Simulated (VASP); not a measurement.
# Ga2TeS5 (P3m1) in VASP: a series of runs

The runs below take Ga2TeS5 through single point, with PBE.

All numbers are computed with VASP 6.6.1; they aren't measurements. Logs are shortened: lines on timing, memory, paths and dates and some standing lists are left out, and cuts for length are marked.

## Step 1: The cell of the first run

The structure is trigonal, space group P3m1 (No. 156). The conventional cell has a = 3.683 Å, b = 3.683 Å, c = 15.026 Å, α = 90.00°, β = 90.00°, γ = 120.00°. Within 2.9 Å of Ga (site symmetry 3m) lie 4 S at 2.22 to 2.35 Å. Ga (site symmetry 3m) has 6 S at 2.41 to 2.60 Å within 3.2 Å. Te (site symmetry 3m) has 6 S at 2.66 Å within 3.5 Å. S (site symmetry 3m) has 3 Ga at 2.35 Å within 3.1 Å. S (site symmetry 3m) has 4 Ga at 2.22 to 2.60 Å within 2.9 Å. Within 3.2 Å of S (site symmetry 3m) lie 3 Ga at 2.41 Å. S (site symmetry 3m) has 3 Te at 2.66 Å within 3.5 Å. Within 3.5 Å of S (site symmetry 3m) lie 3 Te at 2.66 Å.

## Step 2: Single point, PBE (22.07 Å³/atom)

INCAR reads:

```
  ALGO = Normal
  EDIFF = 1E-6
  ENCUT = 500
  GGA = PE
  GGA_COMPAT = False
  ISIF = 2
  ISMEAR = 0
  LASPH = True
  LCHARG = False
  LREAL = False
  LWAVE = False
  NBANDS = 41
  NELM = 120
  PREC = Accurate
  SIGMA = 0.02
```

KPOINTS reads:

```
k-points
0
Gamma
  12 12 2
```

POSCAR reads:

```
Ga2TeS5
1.0
    3.6831957623      0.0000000000      0.0000000000
   -1.8415978812      3.1897410973      0.0000000000
    0.0000000000      0.0000000000     15.0263524417
Ga Te S
2 1 5
Direct
    0.3333333333      0.6666666667      0.3147343298
    0.6666666667      0.3333333333      0.0669275888
    0.3333333333      0.6666666667      0.6876923630
    0.6666666667      0.3333333333      0.3818093063
    0.3333333333      0.6666666667      0.1667803839
    0.0000000000      0.0000000000     -0.0083589343
    0.0000000000      0.0000000000      0.5808137025
    0.6666666667      0.3333333333      0.7936012601
```

Potentials or basis: VASP PAW PBE potentials, release 64 (Ga_d, Te, S).

Run with:

```bash
$ cat potpaw_PBE.64/Ga_d/POTCAR potpaw_PBE.64/Te/POTCAR potpaw_PBE.64/S/POTCAR > POTCAR
$ mpirun -np 1 vasp_std > vasp.out
```

OUTCAR:

```text
EDIFF = 1E-6
   ENCUT = 500
   GGA = PE
   ISIF = 2
   ISMEAR = 0
   LASPH = True
   LREAL = False
   NELM = 120
   PREC = Accurate

 ion  position               nearest neighbor table
   1  0.333  0.667  0.315-   5 2.22   4 2.35   4 2.35   4 2.35
   2  0.667  0.333  0.067-   6 2.41   6 2.41   6 2.41   5 2.60   5 2.60   5 2.60
   3  0.333  0.667  0.688-   8 2.66   8 2.66   8 2.66   7 2.66   7 2.66   7 2.66
   4  0.667  0.333  0.382-   1 2.35   1 2.35   1 2.35
   5  0.333  0.667  0.167-   1 2.22   2 2.60   2 2.60   2 2.60
   6  0.000  0.000  0.992-   2 2.41   2 2.41   2 2.41
   7  0.000  0.000  0.581-   3 2.66   3 2.66   3 2.66
   8  0.667  0.333  0.794-   3 2.66   3 2.66   3 2.66

  LATTYP: Found a hexagonal cell.
 ALAT       =     3.6831957623
 C/A-ratio  =     4.0797050745

  Lattice vectors:

 A1 = (   3.6831957623,   0.0000000000,   0.0000000000)
 A2 = (  -1.8415978812,   3.1897410973,   0.0000000000)
 A3 = (   0.0000000000,   0.0000000000,  15.0263524417)

Analysis of symmetry for initial positions (statically):
=====================================================================
 Subroutine PRICEL returns:
 Original cell was already a primitive cell.

 Routine SETGRP: Setting up the symmetry group for a
 hexagonal supercell.

 Subroutine GETGRP returns: Found  6 space group operations
 (whereof  6 operations were pure point group operations)
 out of a pool of 24 trial point group operations.

The static configuration has the point symmetry C_3v.

Analysis of symmetry for dynamics (positions and initial velocities):
=====================================================================
 Subroutine PRICEL returns:
 Original cell was already a primitive cell.

 Routine SETGRP: Setting up the symmetry group for a
 hexagonal supercell.

 Subroutine GETGRP returns: Found  6 space group operations
 (whereof  6 operations were pure point group operations)
 out of a pool of 24 trial point group operations.

The dynamic configuration has the point symmetry C_3v.

 Subroutine INISYM returns: Found  6 space group operations
 (whereof  6 operations are pure point group operations),
 and found     1 'primitive' translations

----------------------------------------------------------------------------------------

                                     Primitive cell

  volume of cell :     176.5362

  direct lattice vectors                    reciprocal lattice vectors
     3.683195762  0.000000000  0.000000000     0.271503353  0.156752534  0.000000000
    -1.841597881  3.189741097  0.000000000     0.000000000  0.313505068  0.000000000
     0.000000000  0.000000000 15.026352442     0.000000000  0.000000000  0.066549750

  length of vectors
     3.683195762  3.683195762 15.026352442     0.313505068  0.313505068  0.066549750

  position of ions in fractional coordinates (direct lattice)
     0.333333333  0.666666667  0.314734330
     0.666666667  0.333333333  0.066927589
     0.333333333  0.666666667  0.687692363
     0.666666667  0.333333333  0.381809306
     0.333333333  0.666666667  0.166780384
     0.000000000  0.000000000  0.991641066
     0.000000000  0.000000000  0.580813703
     0.666666667  0.333333333  0.793601260

  ion indices of the primitive-cell ions
   primitive index   ion index
                 1           1
                 2           2
                 3           3
                 4           4
                 5           5
                 6           6
                 7           7
                 8           8

----------------------------------------------------------------------------------------

 KPOINTS: k-points

Automatic generation of k-mesh.
 Grid dimensions read from file:
 generate k-points for:   12   12    2

 Generating k-lattice:

  Cartesian coordinates                     Fractional coordinates (reciprocal lattice)
     0.022625279  0.013062711  0.000000000     0.083333333  0.000000000  0.000000000
     0.000000000  0.026125422  0.000000000     0.000000000  0.083333333  0.000000000
     0.000000000  0.000000000  0.033274875     0.000000000  0.000000000  0.500000000

  Length of vectors
     0.026125422  0.026125422  0.033274875

  Shift w.r.t. Gamma in fractional coordinates (k-lattice)
     0.000000000  0.000000000  0.000000000

 Subroutine IBZKPT returns following result:
 ===========================================

 Found     38 irreducible k-points:

 Following reciprocal coordinates:
            Coordinates               Weight
  0.000000  0.000000  0.000000      1.000000
  0.083333  0.000000  0.000000      6.000000
  0.166667  0.000000  0.000000      6.000000
  0.250000  0.000000  0.000000      6.000000
  0.333333  0.000000  0.000000      6.000000
  0.416667  0.000000  0.000000      6.000000
[... 16 lines left out ...]
  0.250000  0.000000  0.500000      6.000000
  0.333333  0.000000  0.500000      6.000000
 [... further k-points ...]
   k-points           NKPTS =     38   k-points in BZ     NKDIM =     38   number of bands    NBANDS=     41
   number of dos      NEDOS =    301   number of ions     NIONS =      8
   total plane-waves  NPLWV =  87808
   dimension x,y,z NGX =    28 NGY =   28 NGZ =  112
   dimension x,y,z NGXF=    56 NGYF=   56 NGZF=  224
   ions per type =               2   1   5
   NGX,Y,Z   is equivalent  to a cutoff of  12.64, 12.64, 12.39 a.u.
   NGXF,Y,Z  is equivalent  to a cutoff of  25.28, 25.28, 24.78 a.u.
 SYSTEM =  unknown system
   PREC   = accura    normal or accurate (medium, high low for compatibility)
   ISTART =      0    job   : 0-new  1-cont  2-samecut
   ICHARG =      2    charge: 1-file 2-atom 10-const
   ISPIN  =      1    spin polarized calculation?
   LNONCOLLINEAR =      F non collinear calculations
   LSORBIT =      F    spin-orbit coupling
   LASPH  =      T    aspherical Exc in radial PAW
   ENCUT  =  500.0 eV  36.75 Ry    6.06 a.u.   6.72  6.72 27.40*2*pi/ulx,y,z
   NELM   =    120;   NELMIN=  2; NELMDL= -5     # of ELM steps
   EDIFF  = 0.1E-05   stopping-criterion for ELM
   LREAL  =      F    real-space projection
   EDIFFG = 0.1E-04   stopping-criterion for IOM
   NSW    =      0    number of steps for IOM
   IBRION =     -1    ionic relax: 0-MD 1-quasi-New 2-CG
   NFREE  =      0    steps in history (QN), initial steepest desc. (CG)
   ISIF   =      2    stress and relaxation
   ISYM   =      2    0-nonsym 1-usesym 2-fastsym
   POTIM  = 0.5000    time-step for ionic-motion
   TEBEG  =    0.0;   TEEND  =   0.0 temperature during run
   PSTRESS=    0.0 pullay stress
   NELECT =      62.0000    total number of electrons
   NUPDOWN=      -1.0000    fix difference up-down
   EMIN   =  10.00;   EMAX   =-10.00  energy-range for DOS
   EFERMI =   0.00;   METHOD = LEGACY
   ISMEAR =     0;   SIGMA  =   0.02  broadening in eV -4-tet -1-fermi 0-gaus
   EFERMI_NEDOS =   21; number of points for ismear=-14 and -15
   IALGO  =     38    algorithm
   IMIX   =      4    mixing-type and parameters
     AMIX     =   0.40;   BMIX     =  1.00
     AMIX_MAG =   1.60;   BMIX_MAG =  1.00
  volume/ion in A,a.u.               =      22.07       148.92
  Fermi-wavevector in a.u.,A,eV,Ry     =   1.155032  2.182695 18.151527  1.334100
  Thomas-Fermi vector in A             =   2.291664
   LORBIT       =      0    0 simple, 1 ext, 2 COOP (PROOUT), +10 PAW based schemes
   GGA     = PE    functional components
   LHFCALC =     F    Hartree Fock is set to
   AEXX    =    0.0000 exact exchange contribution
   IVDW    =     0    specifies the selected vdW correction
   LEPSILON=     F    determine dielectric tensor
   LRPA    =     F    only Hartree local field effects (RPA)
 non-spin polarized calculation
 Gauss-broadening in eV      SIGMA  =   0.02
  energy-cutoff  :      500.00
  volume of cell :      176.54
 maximum number of plane-waves:      4517
 NGX is ok and might be reduce to    28

 number of electron      61.9999993 magnetization

 Free energy of the ion-electron system (eV)
  ---------------------------------------------------
  ext. energy  EPLUGINS =         0.00000000
  ---------------------------------------------------
  free energy    TOTEN  =       -32.12453101 eV

  energy without entropy =      -32.12453101  energy(sigma->0) =      -32.12453101

 E-fermi :   4.6933     XC(G=0):  -9.5167

 val. band max:        4.5883047347   @ k =   0.0833   0.0833   0.5000
 cond. band min:       5.3168355150   @ k =   0.0000   0.0000   0.5000
 fundamental gap:      0.7285307804
 Fermi energy:         4.6933217818

 k-point     1 :       0.0000    0.0000    0.0000
  band No.  band energies     occupation
      1     -11.0040      2.00000
      2     -10.9139      2.00000
      3     -10.7786      2.00000
      4     -10.7786      2.00000
      5     -10.6715      2.00000
      6     -10.6715      2.00000
[... 33 lines left out ...]
     40      10.1520      0.00000
     41      10.1527      0.00000

 k-point     2 :       0.0833    0.0000    0.0000
  band No.  band energies     occupation
      1     -10.9222      2.00000
      2     -10.9123      2.00000
      3     -10.7932      2.00000
      4     -10.7752      2.00000
      5     -10.6756      2.00000
      6     -10.6715      2.00000
[... 33 lines left out ...]
     40       9.8342      0.00000
     41      10.3507      0.00000

 k-point     3 :       0.1667    0.0000    0.0000
  band No.  band energies     occupation
      1     -10.9280      2.00000
      2     -10.8203      2.00000
      3     -10.7662      2.00000
      4     -10.6838      2.00000
      5     -10.6710      2.00000
      6     -10.6625      2.00000
[... 875 lines left out ...]
      2     -10.8324      2.00000
      3     -10.7546      2.00000
      4     -10.6906      2.00000
      5     -10.6696      2.00000
      6     -10.2484      2.00000
[... 33 lines left out ...]
     40      10.0061      0.00000
     41      10.6698      0.00000

 k-point    24 :       0.3333    0.0000    0.5000
  band No.  band energies     occupation
      1     -10.9869      2.00000
      2     -10.8324      2.00000
      3     -10.7444      2.00000
      4     -10.6968      2.00000
      5     -10.6666      2.00000
      6     -10.1559      2.00000
[... 33 lines left out ...]
     40      10.2175      0.00000
     41      10.6967      0.00000

 [... further k-points ...]

------------------------ aborting loop because EDIFF is reached ----------------------------------------

  FORCE on cell =-STRESS in cart. coord.  units (eV):
  Direction    XX          YY          ZZ          XY          YZ          ZX
  --------------------------------------------------------------------------------------
  -------------------------------------------------------------------------------------
  Total        1.8515412      1.8515412      1.8364172     -0.0000000      0.0000000     -0.0000000
  in kB       16.8039025     16.8039025     16.6666427     -0.0000000      0.0000000     -0.0000000
  external PRESSURE =      16.7581492 kB  Pullay stress =       0.0000000 kB

 VOLUME and BASIS-vectors are now :
 -----------------------------------------------------------------------------
  energy-cutoff  :      500.00
  volume of cell :      176.54
      direct lattice vectors                 reciprocal lattice vectors
     3.683195762  0.000000000  0.000000000     0.271503353  0.156752534  0.000000000
    -1.841597881  3.189741097  0.000000000     0.000000000  0.313505068  0.000000000
     0.000000000  0.000000000 15.026352442     0.000000000  0.000000000  0.066549750

 POSITION                                       TOTAL-FORCE (eV/Angst)
 -----------------------------------------------------------------------------------
     -0.00000      2.12649      4.72931         0.000000     -0.000000     -0.020286
      1.84160      1.06325      1.00568        -0.000000      0.000000     -0.006723
     -0.00000      2.12649     10.33351        -0.000000     -0.000000     -0.000398
      1.84160      1.06325      5.73720        -0.000000     -0.000000      0.005286
     -0.00000      2.12649      2.50610        -0.000000     -0.000000      0.025244
      0.00000      0.00000     14.90075        -0.000000     -0.000000     -0.003416
      0.00000      0.00000      8.72751        -0.000000     -0.000000      0.022719
      1.84160      1.06325     11.92493        -0.000000     -0.000000     -0.022425
 -----------------------------------------------------------------------------------
    total drift:                                0.000000      0.000000     -0.000195

  FREE ENERGIE OF THE ION-ELECTRON SYSTEM (eV)
  ---------------------------------------------------
  free  energy   TOTEN  =       -32.1245310053 eV

  energy  without entropy=      -32.1245310053  energy(sigma->0) =      -32.12453101
```

Wall time 6.1 min (1 thread of Oxide Virtual Turin-like, shared host); peak memory 0.38 GiB.

What came out:

```
Free energy            : -32.1245 eV
Pressure               : 1.7 GPa
Largest force          : 0.025 eV/Å
Band gap on the k mesh : 0.73 eV (least direct gap 1.04 eV)
```

Forces in eV/Å, atoms in the order of the input:
```
Ga   0.000  0.000 -0.020
Ga   0.000  0.000 -0.007
Te   0.000  0.000  0.000
S    0.000  0.000  0.005
S    0.000  0.000  0.025
S    0.000  0.000 -0.003
S    0.000  0.000  0.023
S    0.000  0.000 -0.022
```

Levels at points of the mesh, in eV from the valence-band top:
| k point | band 29 | band 30 | band 31 | band 32 | band 33 | band 34 |
| --- | --- | --- | --- | --- | --- | --- |
| (0.00, 0.00, 0.00) | -0.86 | -0.86 | -0.70 | 0.88 | 1.28 | 1.56 |
| (0.50, 0.00, 0.00) | -1.49 | -1.09 | -0.82 | 1.19 | 1.78 | 1.99 |
| (0.00, 0.00, 0.50) | -0.86 | -0.86 | -0.31 | 0.73 | 1.35 | 1.56 |
| (0.50, 0.00, 0.50) | -1.61 | -0.86 | -0.81 | 1.15 | 1.52 | 2.12 |

Caveat: spin-orbit coupling is left out, which moves the levels of the heavy elements; this functional lacks dispersion, which binds layers or chains, so the pressure and a relaxed spacing across them are unreliable. A k mesh can miss the band edges.

## Step 3: Single point, PBE (22.82 Å³/atom)

This run uses another cell than the first one, of 22.82 Å³/atom.

INCAR reads:

```
SYSTEM = Ga2TeS5
PREC     = Accurate       ! precision mode
ENCUT    = 500            ! plane-wave cutoff, eV
EDIFF    = 1E-6           ! SCF threshold, eV
ISMEAR   = 0              ! smearing method
SIGMA    = 0.02           ! smearing width, eV
LREAL    = .FALSE.        ! projectors in reciprocal space
LASPH    = .TRUE.         ! aspherical terms in the spheres
NELM     = 120            ! most SCF steps
ALGO     = Normal         ! electronic algorithm
ISIF     = 2              ! what is computed and relaxed
LWAVE    = .FALSE.        ! write WAVECAR
LCHARG   = .FALSE.        ! write CHGCAR
GGA      = PE             ! functional
NBANDS   = 41             ! bands
GGA_COMPAT= .FALSE.
```

KPOINTS reads:

```
regular mesh
0
G
  12 12 2
  0 0 0
```

POSCAR reads:

```
Ga2TeS5
1.0
    3.6967215017      0.0000000000      0.0000000000
   -1.8483607509      3.2014547312      0.0000000000
    0.0000000000      0.0000000000     15.4251156395
Ga Te S
2 1 5
Direct
    0.3333333333      0.6666666667      0.3115385202
    0.6666666667      0.3333333333      0.0694622511
    0.3333333333      0.6666666667      0.6877578383
    0.6666666667      0.3333333333      0.3769463814
    0.3333333333      0.6666666667      0.1672307318
    0.0000000000      0.0000000000     -0.0036251214
    0.0000000000      0.0000000000      0.5837980473
    0.6666666667      0.3333333333      0.7908913513
```

Potentials or basis: VASP PAW PBE potentials, release 64 (Ga_d, Te, S).

Run with:

```bash
$ cat potpaw_PBE.64/Ga_d/POTCAR potpaw_PBE.64/Te/POTCAR potpaw_PBE.64/S/POTCAR > POTCAR
$ mpirun -np 1 vasp_std > vasp.out
```

Run time: 6.3 min. Hardware: 1 thread of Oxide Virtual Turin-like, shared host; peak memory 0.39 GiB.

Results (log left out):

```
Free energy            : -32.1734 eV
Pressure               : 0.9 GPa
Largest force          : 0.029 eV/Å
Band gap on the k mesh : 0.74 eV (least direct gap 1.13 eV)
```

Forces on the atoms (eV/Å):
```
Ga   0.000  0.000 -0.022
Ga   0.000  0.000 -0.009
Te   0.000  0.000  0.001
S    0.000  0.000  0.005
S    0.000  0.000  0.029
S    0.000  0.000 -0.006
S    0.000  0.000  0.023
S    0.000  0.000 -0.022
```

Levels at points of the mesh, in eV from the valence-band top:
```csv
k point,band 27,band 28,band 29,band 30,band 31,band 32,band 33,band 34,band 35,band 36
"(0.00, 0.00, 0.00)",-0.91,-0.91,-0.80,-0.80,-0.72,0.86,1.23,1.58,1.58,2.26
"(0.50, 0.00, 0.00)",-2.07,-1.54,-1.43,-1.06,-0.76,1.23,1.80,1.98,2.73,2.74
"(0.00, 0.00, 0.50)",-0.91,-0.91,-0.80,-0.80,-0.40,0.74,1.29,1.58,1.58,2.26
"(0.50, 0.00, 0.50)",-2.03,-1.63,-1.55,-0.90,-0.75,1.21,1.60,2.09,2.73,2.84
```

Caveat: spin-orbit coupling is left out, which moves the levels of the heavy elements; this functional lacks dispersion, which binds layers or chains, so the pressure and a relaxed spacing across them are unreliable. A k mesh can miss the band edges.
